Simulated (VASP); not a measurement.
# SiSeS in VASP: settings compared

The runs below take SiSeS through single point, with PBE, r2SCAN.

Program: VASP 6.6.1. These are calculated values, not measurements. Logs are shortened: lines on timing, memory, paths and dates and some standing lists are left out, and cuts for length are marked.

## Step 1: The cell of the first run

The cell holds a slab with vacuum, 3 atoms: a = 3.392 Å, b = 3.392 Å, c = 29.172 Å, α = 90.00°, β = 90.00°, γ = 120.00°.

## Step 2: Single point, PBE

Contents of INCAR:

```
SYSTEM = SiSeS
  PREC = Accurate
  ENCUT = 520
  EDIFF = 1E-6
  ISMEAR = 0
  SIGMA = 0.01
  LREAL = .False.
  LASPH = .True.
  NELM = 80
  ALGO = Normal
  ISIF = 2
  LWAVE = .False.
  LCHARG = .False.
  LDIPOL = .True.
  IDIPOL = 3
  DIPOL = 0.5 0.5 0.309
  GGA = PE
  NBANDS = 15
```

Contents of KPOINTS:

```
regular mesh
0
Gamma
  6 6 1
  0 0 0
```

Contents of POSCAR:

```
SiSeS
1.0
    3.3923958128      0.0000000000      0.0000000000
   -1.6961979064      2.9379009536      0.0000000000
    0.0000000000      0.0000000000     29.1716634352
Si S Se
1 1 1
Direct
    0.0000000000      0.0000000000      0.3102008458
    0.3333333333      0.6666666667      0.3544682641
    0.6666666667      0.3333333333      0.2608866117
```

Potentials or basis: VASP PAW PBE potentials, release 64 (Si, S, Se).

The run is started by

```
$ cat potpaw_PBE.64/Si/POTCAR potpaw_PBE.64/S/POTCAR potpaw_PBE.64/Se/POTCAR > POTCAR
$ mpirun -np 1 vasp_std > vasp.out
```

OUTCAR:

```text
SYSTEM = SiSeS
   PREC = Accurate
   ENCUT = 520
   EDIFF = 1E-6
   ISMEAR = 0
   LREAL = .False.
   LASPH = .True.
   NELM = 80
   ISIF = 2
   GGA = PE

 ion  position               nearest neighbor table
   1  0.000  0.000  0.310-   2 2.35   2 2.35   2 2.35   3 2.43   3 2.43   3 2.43
   2  0.333  0.667  0.354-   1 2.35   1 2.35   1 2.35
   3  0.667  0.333  0.261-   1 2.43   1 2.43   1 2.43

  LATTYP: Found a hexagonal cell.
 ALAT       =     3.3923958128
 C/A-ratio  =     8.5991331923

  Lattice vectors:

 A1 = (   3.3923958128,   0.0000000000,   0.0000000000)
 A2 = (  -1.6961979064,   2.9379009536,   0.0000000000)
 A3 = (   0.0000000000,   0.0000000000,  29.1716634352)

Analysis of symmetry for initial positions (statically):
=====================================================================
 Subroutine PRICEL returns:
 Original cell was already a primitive cell.

 Routine SETGRP: Setting up the symmetry group for a
 hexagonal supercell.

 Subroutine GETGRP returns: Found  6 space group operations
 (whereof  6 operations were pure point group operations)
 out of a pool of 24 trial point group operations.

The static configuration has the point symmetry C_3v.

Analysis of symmetry for dynamics (positions and initial velocities):
=====================================================================
 Subroutine PRICEL returns:
 Original cell was already a primitive cell.

 Routine SETGRP: Setting up the symmetry group for a
 hexagonal supercell.

 Subroutine GETGRP returns: Found  6 space group operations
 (whereof  6 operations were pure point group operations)
 out of a pool of 24 trial point group operations.

The dynamic configuration has the point symmetry C_3v.

 Subroutine INISYM returns: Found  6 space group operations
 (whereof  6 operations are pure point group operations),
 and found     1 'primitive' translations

----------------------------------------------------------------------------------------

                                     Primitive cell

  volume of cell :     290.7401

  direct lattice vectors                    reciprocal lattice vectors
     3.392395813  0.000000000  0.000000000     0.294776923  0.170189536  0.000000000
    -1.696197906  2.937900954  0.000000000     0.000000000  0.340379072  0.000000000
     0.000000000  0.000000000 29.171663435     0.000000000  0.000000000  0.034279842

[... 82 lines left out ...]
   ISMEAR =     0;   SIGMA  =   0.01  broadening in eV -4-tet -1-fermi 0-gaus
   EFERMI_NEDOS =   21; number of points for ismear=-14 and -15
   IALGO  =     38    algorithm
   IMIX   =      4    mixing-type and parameters
     AMIX     =   0.40;   BMIX     =  1.00
     AMIX_MAG =   1.60;   BMIX_MAG =  1.00
  volume/ion in A,a.u.               =      96.91       654.00
  Fermi-wavevector in a.u.,A,eV,Ry     =   0.622701  1.176735  5.275755  0.387757
  Thomas-Fermi vector in A             =   1.682650
   LORBIT       =      0    0 simple, 1 ext, 2 COOP (PROOUT), +10 PAW based schemes
   GGA     = PE    functional components
   LHFCALC =     F    Hartree Fock is set to
   AEXX    =    0.0000 exact exchange contribution
   IVDW    =     0    specifies the selected vdW correction
   LEPSILON=     F    determine dielectric tensor
   LRPA    =     F    only Hartree local field effects (RPA)
 non-spin polarized calculation
 Gauss-broadening in eV      SIGMA  =   0.01
  energy-cutoff  :      520.00
  volume of cell :      290.74
 maximum number of plane-waves:      7844
 NGX is ok and might be reduce to    28
   NGX = 13   NGY = 13   NGZ =109

 number of electron      16.0000000 magnetization

 dipolmoment           0.000000      0.000000      0.017240 electrons x Angstroem

 Free energy of the ion-electron system (eV)
  ---------------------------------------------------
  ext. energy  EPLUGINS =         0.00000000
  ---------------------------------------------------
  free energy    TOTEN  =       -14.25968522 eV

  energy without entropy =      -14.25968522  energy(sigma->0) =      -14.25968522

 E-fermi :  -3.6670     XC(G=0):  -2.3331

 val. band max:       -3.7143119641   @ k =   0.1667   0.0000   0.0000
 cond. band min:      -2.9400016763   @ k =   0.5000   0.0000   0.0000
 fundamental gap:      0.7743102878
 Fermi energy:        -3.6669644282

 k-point     1 :       0.0000    0.0000    0.0000
  band No.  band energies     occupation
      1     -19.0123      2.00000
      2     -16.6714      2.00000
      3      -9.5339      2.00000
      4      -5.1230      2.00000
      5      -4.8808      2.00000
      6      -4.8808      2.00000
      7      -3.7157      2.00000
      8      -3.7157      2.00000
      9      -0.9217      0.00000
     10       0.2696      0.00000
     11       0.9294      0.00000
     12       0.9294      0.00000
     13       1.5591      0.00000
     14       1.9082      0.00000
[... 95 lines left out ...]
      2     -15.7905      2.00000
      3     -12.0517      2.00000
      4      -8.8400      2.00000
      5      -8.5507      2.00000
      6      -8.2138      2.00000
      7      -5.0822      2.00000
      8      -4.8638      2.00000
      9      -1.2113      0.00000
     10       2.1599      0.00000
     11       2.3634      0.00000
     12       3.3412      0.00000
     13       4.7997      0.00000
     14       4.9583      0.00000
     15       5.4996      0.00000

------------------------ aborting loop because EDIFF is reached ----------------------------------------

 vacuum level on the upper side and lower side of the slab       (xc-potential included)         0.146        -0.161

  FORCE on cell =-STRESS in cart. coord.  units (eV):
  Direction    XX          YY          ZZ          XY          YZ          ZX
  --------------------------------------------------------------------------------------
  -------------------------------------------------------------------------------------
  Total        0.5779506      0.5779506      0.6179073      0.0000000     -0.0000000     -0.0000000
  in kB        3.1849049      3.1849049      3.4050934      0.0000000     -0.0000000     -0.0000000
  external PRESSURE =       3.2583010 kB  Pullay stress =       0.0000000 kB

 VOLUME and BASIS-vectors are now :
 -----------------------------------------------------------------------------
  energy-cutoff  :      520.00
  volume of cell :      290.74
      direct lattice vectors                 reciprocal lattice vectors
     3.392395813  0.000000000  0.000000000     0.294776923  0.170189536  0.000000000
    -1.696197906  2.937900954  0.000000000     0.000000000  0.340379072  0.000000000
     0.000000000  0.000000000 29.171663435     0.000000000  0.000000000  0.034279842

 POSITION                                       TOTAL-FORCE (eV/Angst)
 -----------------------------------------------------------------------------------
      0.00000      0.00000      9.04907        -0.000000      0.000000      0.092050
     -0.00000      1.95860     10.34043        -0.000000     -0.000000      0.181576
      1.69620      0.97930      7.61050         0.000000      0.000000     -0.273626
 -----------------------------------------------------------------------------------
    total drift:                               -0.000000      0.000000     -0.000057

  FREE ENERGIE OF THE ION-ELECTRON SYSTEM (eV)
  ---------------------------------------------------
  free  energy   TOTEN  =       -14.2596852217 eV

  energy  without entropy=      -14.2596852217  energy(sigma->0) =      -14.25968522

 vacuum level on the upper side and lower side of the slab         2.331         2.018
```

stdout:

```text
POSCAR found type information on POSCAR SiS Se
 POSCAR found :  3 types and       3 ions
 scaLAPACK will be used
 LDA part: xc-table for (Slater+PW92), standard interpolation
 POSCAR, INCAR and KPOINTS ok, starting setup
 FFT: planning ... GRIDC
 FFT: planning ... GRID_SOFT
 FFT: planning ... GRID
 WAVECAR not read
 entering main loop
```

Wall time 65 s (1 thread of Intel Xeon Platinum 8488C (Sapphire Rapids), shared host); peak memory 0.42 GiB.

What came out:

* Free energy: -14.2597 eV
* Largest force: 0.274 eV/Å
* Band gap on the k mesh: 0.77 eV, indirect (least direct gap 1.45 eV)

Forces on the atoms (eV/Å):
```
Si   0.000  0.000  0.092
S    0.000  0.000  0.182
Se   0.000  0.000 -0.274
```

## Step 3: Single point, r2SCAN

POSCAR is that of step 2.

Contents of INCAR.step1:

```
SYSTEM = SiSeS
PREC = Accurate ; ENCUT = 520
ISMEAR = 0 ; SIGMA = 0.01
LREAL = .FALSE. ; LASPH = .TRUE.
NELM = 80 ; LDIPOL = .TRUE.
IDIPOL = 3 ; DIPOL = 0.5 0.5 0.309
NBANDS = 15 ; GGA = PE
ALGO = Normal ; EDIFF = 1E-4
LWAVE = .TRUE. ; LCHARG = .FALSE.
```

Contents of INCAR.step2:

```
SYSTEM = SiSeS
PREC = Accurate ; ENCUT = 520
EDIFF = 1E-6 ; ISMEAR = 0
SIGMA = 0.01 ; LREAL = .FALSE.
LASPH = .TRUE. ; NELM = 80
ALGO = Normal ; ISIF = 2
LWAVE = .FALSE. ; LCHARG = .FALSE.
LDIPOL = .TRUE. ; IDIPOL = 3
DIPOL = 0.5 0.5 0.309 ; METAGGA = R2SCAN
LMIXTAU = .TRUE. ; NBANDS = 15
ISTART = 1
```

Contents of KPOINTS:

```
Automatic mesh
0
G
  6 6 1
  0 0 0
```

Potentials or basis: VASP PAW PBE potentials, release 64 (Si, S, Se).

The run is started by

```
$ cat potpaw_PBE.64/Si/POTCAR potpaw_PBE.64/S/POTCAR potpaw_PBE.64/Se/POTCAR > POTCAR
$ cp INCAR.step1 INCAR
$ mpirun -np 1 vasp_std > vasp.out
$ cp INCAR.step2 INCAR
$ mpirun -np 1 vasp_std > vasp.out
```

OUTCAR:

```text
SYSTEM = SiSeS
   PREC = Accurate
   ENCUT = 520
   EDIFF = 1E-6
   ISMEAR = 0
   LREAL = .FALSE.
   LASPH = .TRUE.
   NELM = 80
   ISIF = 2
   METAGGA = R2SCAN
   ISTART = 1

 ion  position               nearest neighbor table
   1  0.000  0.000  0.310-   2 2.35   2 2.35   2 2.35   3 2.43   3 2.43   3 2.43
   2  0.333  0.667  0.354-   1 2.35   1 2.35   1 2.35
   3  0.667  0.333  0.261-   1 2.43   1 2.43   1 2.43

  LATTYP: Found a hexagonal cell.
 ALAT       =     3.3923958128
 C/A-ratio  =     8.5991331923

[... 305 lines left out ...]
  Direction    XX          YY          ZZ          XY          YZ          ZX
  --------------------------------------------------------------------------------------
  -------------------------------------------------------------------------------------
  Total        0.0367330      0.0367330     -0.0845045     -0.0000000      0.0000000      0.0000000
  in kB        0.2024239      0.2024239     -0.4656777     -0.0000000      0.0000000      0.0000000
  external PRESSURE =      -0.0202766 kB  Pullay stress =       0.0000000 kB

 VOLUME and BASIS-vectors are now :
 -----------------------------------------------------------------------------
  energy-cutoff  :      520.00
  volume of cell :      290.74
      direct lattice vectors                 reciprocal lattice vectors
     3.392395813  0.000000000  0.000000000     0.294776923  0.170189536  0.000000000
    -1.696197906  2.937900954  0.000000000     0.000000000  0.340379072  0.000000000
     0.000000000  0.000000000 29.171663435     0.000000000  0.000000000  0.034279842

 POSITION                                       TOTAL-FORCE (eV/Angst)
 -----------------------------------------------------------------------------------
      0.00000      0.00000      9.04907         0.000000     -0.000000      0.012024
     -0.00000      1.95860     10.34043        -0.000000      0.000000     -0.033330
      1.69620      0.97930      7.61050         0.000000     -0.000000      0.021306
 -----------------------------------------------------------------------------------
    total drift:                                0.000000     -0.000000      0.001399

  FREE ENERGIE OF THE ION-ELECTRON SYSTEM (eV)
  ---------------------------------------------------
  free  energy   TOTEN  =       -32.4590463643 eV

  energy  without entropy=      -32.4590463643  energy(sigma->0) =      -32.45904636

 vacuum level on the upper side and lower side of the slab         2.325         2.040
```

OSZICAR.step1:

```text
N       E                     dE             d eps       ncg     rms          rms(c)
DAV:   1     0.124845805225E+03    0.12485E+03   -0.49294E+03   210   0.746E+02
DAV:   2     0.513770442310E+00   -0.12433E+03   -0.11266E+03   352   0.135E+02
DAV:   3    -0.140591821211E+02   -0.14573E+02   -0.14303E+02   280   0.594E+01
DAV:   4    -0.144642837247E+02   -0.40510E+00   -0.40189E+00   280   0.119E+01
DAV:   5    -0.144764417651E+02   -0.12158E-01   -0.12153E-01   295   0.213E+00    0.910E+00
DAV:   6    -0.142971976845E+02    0.17924E+00   -0.20628E-01   294   0.269E+00    0.533E+00
DAV:   7    -0.142630504328E+02    0.34147E-01   -0.21603E-01   287   0.255E+00    0.982E-01
DAV:   8    -0.142603752726E+02    0.26752E-02   -0.16841E-02   294   0.800E-01    0.548E-01
DAV:   9    -0.142593890141E+02    0.98626E-03   -0.33972E-03   301   0.342E-01    0.182E-01
DAV:  10    -0.142593963321E+02   -0.73180E-05   -0.54334E-04   273   0.139E-01
   1 F= -.14259396E+02 E0= -.14259396E+02  d E =-.535843E-50
```

Wall time 3.8 min (1 thread of Intel Xeon Platinum 8488C (Sapphire Rapids), shared host); peak memory 0.47 GiB.

What came out:

```yaml
Free_energy: -32.4590 eV
Largest_force: 0.033 eV/Å
Band_gap_on_the_k_mesh: 1.11 eV, indirect (least direct gap 1.80 eV)
```

Forces in eV/Å, atoms in the order of the input:
```
Si   0.000  0.000  0.012
S    0.000  0.000 -0.033
Se   0.000  0.000  0.021
```

Caveat: the PAW data sets were made with another functional, which shifts forces and pressure a little.

## Step 4: Single point, PBE, non-collinear spin, zero start, spin-orbit coupling

Contents of INCAR:

```
  ALGO = Normal
  DIPOL = 0.5 0.5 0.309
  EDIFF = 1E-6
  ENCUT = 520
  GGA = PE
  GGA_COMPAT = False
  IDIPOL = 3
  ISIF = 2
  ISMEAR = 0
  LASPH = True
  LCHARG = False
  LDIPOL = True
  LORBIT = 11
  LORBMOM = True
  LREAL = False
  LSORBIT = True
  LWAVE = False
  MAGMOM = 0 0 0 0 0 0 0 0 0
  NBANDS = 29
  NELM = 150
  PREC = Accurate
  SIGMA = 0.01
```

Contents of KPOINTS:

```
k-points
0
Gamma
  6 6 1
```

POSCAR is that of step 3.

The run is started by

```
$ cat potpaw_PBE.64/Si/POTCAR potpaw_PBE.64/S/POTCAR potpaw_PBE.64/Se/POTCAR > POTCAR
$ mpirun -np 1 vasp_ncl > vasp.out
```

Wall time 6.7 min (1 thread of Intel Xeon Platinum 8375C at 2.90GHz (Ice Lake), shared host); peak memory 1.1 GiB.

Results (log left out):

- Free energy: -14.2802 eV
- Largest force: 0.280 eV/Å
- Net moment: 0.00 μB per cell
- Valence electrons inside the program's atomic spheres: Si 1.45; S 3.72; Se 3.91

Forces in eV/Å, atoms in the order of the input:
```
Si   0.000  0.000  0.098
S    0.000  0.000  0.182
Se   0.000  0.000 -0.280
```

Moments on the atoms (μB; x, y, z):
```
Si  0.00 0.00 0.00
S   0.00 0.00 0.00
Se  0.00 0.00 0.00
```

## Step 5: Summary

| level | spin | gap on the mesh (eV) | largest force (eV/Å) |
| --- | --- | --- | --- |
| PBE | off | 0.77 | 0.27 |
| r2SCAN | off | 1.11 | 0.03 |
| PBE | non-collinear, zero start, SOC | - | 0.28 |

Alike in all rows: task single point; potentials or basis VASP PAW PBE potentials, release 64 (Si, S, Se); cell as given; k mesh 6 × 6 × 1; cutoff (eV) 520; smearing gaussian 0.01 eV.

Caveats: the PAW data sets were made with another functional, which shifts forces and pressure a little (some runs).

Absolute energies hang on the potentials; compare differences alone.
